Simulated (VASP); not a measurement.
# SiC (Imm2) in VASP: a series of runs, part 3 of 3

VASP 6.6.1. The steps go on from the part before.

## (6) Relaxation of cell and atoms, PBE, target pressure 130 GPa, at which the enthalpy is minimised

This run uses another cell than the first one, of 6.97 Å³/atom.

Input file INCAR:

```
SYSTEM = SiC
ALGO     = Normal         ! electronic algorithm
EDIFF    = 1E-7           ! SCF threshold, eV
EDIFFG   = -0.01          ! ionic threshold
ENCUT    = 600            ! plane-wave cutoff, eV
GGA      = PE             ! functional
GGA_COMPAT= .False.      
IBRION   = 2              ! ionic algorithm
ISIF     = 3              ! what is computed and relaxed
ISMEAR   = 0              ! smearing method
LASPH    = .True.         ! aspherical terms in the spheres
LCHARG   = .False.        ! write CHGCAR
LREAL    = .False.        ! projectors in reciprocal space
LWAVE    = .False.        ! write WAVECAR
NELM     = 120            ! most SCF steps
NELMIN   = 4            
NSW      = 80             ! ionic steps
PREC     = Accurate       ! precision mode
PSTRESS  = 1300.0       
SIGMA    = 0.1            ! smearing width, eV
```

Input file KPOINTS:

```
k-points
0
Gamma
  14 14 14
  0 0 0
```

Input file POSCAR:

```
SiC
1.0
   -1.6825774822      1.4337111457      1.4455997082
    1.6825774822     -1.4337111457      1.4455997082
    1.6825774822      1.4337111457     -1.4455997082
Si C
1 1
Selective dynamics
Direct
    0.0000000000      0.0000000000      0.0000000000  F F F
    0.8500000000      0.3500000000      0.5000000000  F F F
```

Potentials or basis: VASP PAW PBE potentials, release 64 (Si, C).

Command:

```console
$ cat potpaw_PBE.64/Si/POTCAR potpaw_PBE.64/C/POTCAR > POTCAR
$ mpirun -np 1 vasp_std > vasp.out
```

OUTCAR:

```text
SYSTEM = SiC
   EDIFF = 1E-7
   EDIFFG = -0.01
   ENCUT = 600
   GGA = PE
   IBRION = 2
   ISIF = 3
   ISMEAR = 0
   LASPH = .True.
   LREAL = .False.
   NELM = 120
   NELMIN = 4
   NSW = 80
   PREC = Accurate
   PSTRESS = 1300.0

 ion  position               nearest neighbor table
   1  0.000  0.000  0.000-   2 1.74   2 1.74   2 1.75   2 1.75   2 2.36   2 2.36
   2  0.850  0.350  0.500-   1 1.74   1 1.74   1 1.75   1 1.75   1 2.36   1 2.36

  LATTYP: Found a body centered orthorhombic cell.
 ALAT       =     2.8674222914
 B/A-ratio  =     1.0082921602
 C/A-ratio  =     1.1735819222

  Lattice vectors:

 A1 = (  -1.6825774822,  -1.4337111457,  -1.4455997082)
 A2 = (  -1.6825774822,   1.4337111457,   1.4455997082)
 A3 = (   1.6825774822,   1.4337111457,  -1.4455997082)

[... 391 lines left out ...]

 E-fermi :  15.5167     XC(G=0): -13.5320

 val. band max:       15.4940109891   @ k =  -0.4286   0.4286   0.3571
 cond. band min:      15.5241572278   @ k =  -0.0714   0.1429   0.0000
 fundamental gap:      0.0301462387
 Fermi energy:        15.5167252964

 k-point     1 :       0.0000    0.0000    0.0000
  band No.  band energies     occupation
      1      -5.2973      2.00000
      2      14.3493      2.00000
      3      14.8631      2.00000
      4      16.1323      0.00000
      5      23.9455      0.00000
      6      24.5971      0.00000
      7      24.8254      0.00000
      8      26.2369      0.00000
[... 243 lines left out ...]
 k-point    24 :       0.0714    0.1429    0.0000
  band No.  band energies     occupation
      1      -4.2158      2.00000
      2      11.4368      2.00000
      3      13.7589      2.00000
      4      14.5639      2.00000
      5      22.2763      0.00000
      6      23.3131      0.00000
      7      25.4197      0.00000
      8      26.7975      0.00000

 [... further k-points ...]

------------------------ aborting loop because EDIFF is reached ----------------------------------------

  FORCE on cell =-STRESS in cart. coord.  units (eV):
  Direction    XX          YY          ZZ          XY          YZ          ZX
  --------------------------------------------------------------------------------------
  -------------------------------------------------------------------------------------
  Total       11.0240922     11.0344433     11.0173104      0.0000000      0.0000000      0.0000000
  in kB     1300.3234196   1301.5443616   1299.5234826      0.0000000      0.0000000      0.0000000
  external PRESSURE =       0.4637546 kB  Pullay stress =    1300.0000000 kB
[... 21 lines left out ...]
  energy  without entropy=      -12.0149331361  energy(sigma->0) =      -12.01522982

  enthalpy is  TOTEN    =        -0.9941762568 eV   P V=       11.0213502536

 reached required accuracy - stopping structural energy minimisation
```

OSZICAR:

```text
N       E                     dE             d eps       ncg     rms          rms(c)
DAV:   1     0.549279636245E+01    0.54928E+01   -0.50031E+03  7584   0.997E+02
DAV:   2    -0.144633735970E+02   -0.19956E+02   -0.18915E+02  9320   0.114E+02
DAV:   3    -0.146809557749E+02   -0.21758E+00   -0.21758E+00  8368   0.144E+01
[... 83 lines left out ...]
       N       E                     dE             d eps       ncg     rms          rms(c)
DAV:   1    -0.120155309447E+02   -0.41440E-03   -0.38119E-04 10488   0.155E-01    0.130E-02
DAV:   2    -0.120155279857E+02    0.29590E-05   -0.47928E-06  7968   0.222E-02    0.690E-03
DAV:   3    -0.120155265136E+02    0.14721E-05   -0.28333E-06 11304   0.138E-02    0.699E-04
DAV:   4    -0.120155265104E+02    0.32155E-08   -0.99607E-08  4312   0.350E-03
  11 F= -.99417626E+00 E0= -.99387957E+00  d E =-.142919E-04
```

CONTCAR:

```text
SiC
   1.00000000000000
    -1.7298356858360091    1.4100463829549306    1.3922069325617301
     1.7298356858360091   -1.4100463829549306    1.3922069325617301
     1.7298356858360091    1.4100463829549306   -1.3922069325617301
  Si              C
     1     1
Selective dynamics
Direct
     0.0000000000000000    0.0000000000000000    0.0000000000000000   F   F   F
     0.8500000000000014    0.3500000000000014    0.5000000000000000   F   F   F

  0.00000000E+00  0.00000000E+00  0.00000000E+00
  0.00000000E+00  0.00000000E+00  0.00000000E+00
```

It took 2.7 min on 1 thread of Intel Xeon 8259CL, shared host; peak memory 0.19 GiB.

Results:

| Property | Result |
| --- | --- |
| Free energy | -12.0155 eV |
| Relaxed volume | 6.79 Å³/atom |
| Relaxed cell | a = 2.630 Å, b = 2.630 Å, c = 2.630 Å, α = 97.76°, β = 115.17°, γ = 116.09° |
| Space group after relaxing (to 0.1 Å) | Imm2 (No. 44) |
| Energy change on relaxing (the run minimises the enthalpy) | +113.6 meV/atom |
| Ionic steps | 11 |
| Pressure after relaxing | 130.0 GPa |
| Band gap on the k mesh | zero (bands 4 and 5 overlap by 2.08 eV) |

Step by step:
```csv
step,energy change (eV),largest force on free atoms (eV/Å),pressure (GPa),volume (Å³)
1,0.0000,0.0000,121.44,13.95
2,0.6341,0.0000,151.86,13.18
3,0.2419,0.0000,134.01,13.58
4,0.2481,0.0000,134.31,13.57
5,0.0466,0.0000,119.13,13.82
6,0.1430,0.0000,126.65,13.69
7,0.2375,0.0000,130.33,13.57
8,0.2284,0.0000,129.98,13.58
9,0.2266,0.0000,129.92,13.58
10,0.2276,0.0000,130.13,13.58
11,0.2272,0.0000,130.05,13.58
```

Final structure:
```xyz
2
Lattice="-1.7298 1.4100 1.3922 1.7298 -1.4100 1.3922 1.7298 1.4100 -1.3922" Properties=species:S:1:pos:R:3 pbc="T T T"
Si    0.0000    0.0000    0.0000
C     0.0000    1.4100    0.9745
```

Levels at points of the mesh, in eV from the Fermi level:
```tsv
k point	band 1	band 2	band 3	band 4	band 5	band 6	band 7	band 8
(0.00, 0.00, 0.00)	-20.81	-1.17	-0.65	0.62	8.43	9.08	9.31	10.72
(0.50, 0.00, 0.00)	-13.64	-11.84	-5.42	-3.31	1.58	2.23	15.48	16.99
(0.00, 0.50, 0.00)	-14.94	-12.85	-3.16	-1.09	5.18	5.30	10.36	12.27
(0.50, 0.50, 0.00)	-14.92	-13.18	-1.78	-1.78	4.73	6.33	10.96	11.46
(0.50, 0.50, 0.50)	-11.06	-10.79	-6.73	-5.27	-1.46	0.53	15.96	18.07
```

Caveat: the cell is relaxed towards a set pressure, so the run minimises the enthalpy, not the energy.

## (7) The runs side by side

```tsv
cell	gap on the mesh (eV)	pressure (GPa)
relaxed to 130 GPa from a = 2.614 Å, angles 91.8, 118.7, 119.2°, 2 atoms, atomic positions A	0.70	130.0
relaxed to 130 GPa from a = 2.618 Å, angles 93.3, 117.7, 118.6°, 2 atoms, atomic positions B	0.09	130.0
relaxed to 130 GPa from a = 2.624 Å, angles 95.2, 116.4, 117.6°, 2 atoms, atomic positions C	none	130.0
relaxed to 130 GPa from a = 2.631 Å, angles 97.7, 115.2, 116.1°, 2 atoms, atomic positions D	none	130.0
relaxed to 130 GPa from a = 2.641 Å, angles 100.9, 114.2, 113.6°, 2 atoms, atomic positions E	none	130.0
```

Alike in all rows: task relaxation of cell and atoms; level PBE; potentials or basis VASP PAW PBE potentials, release 64 (Si, C); no spin polarisation; k mesh 14 × 14 × 14; cutoff (eV) 600; smearing gaussian 0.1 eV.

Caveats: the cell is relaxed towards a set pressure, so the run minimises the enthalpy, not the energy; semilocal functionals underestimate gaps, and a narrow one can read as zero (at least some runs).

Absolute energies hang on the potentials; compare differences alone.

The gap in the log of VASP goes by the Fermi energy; the results here count the filled bands.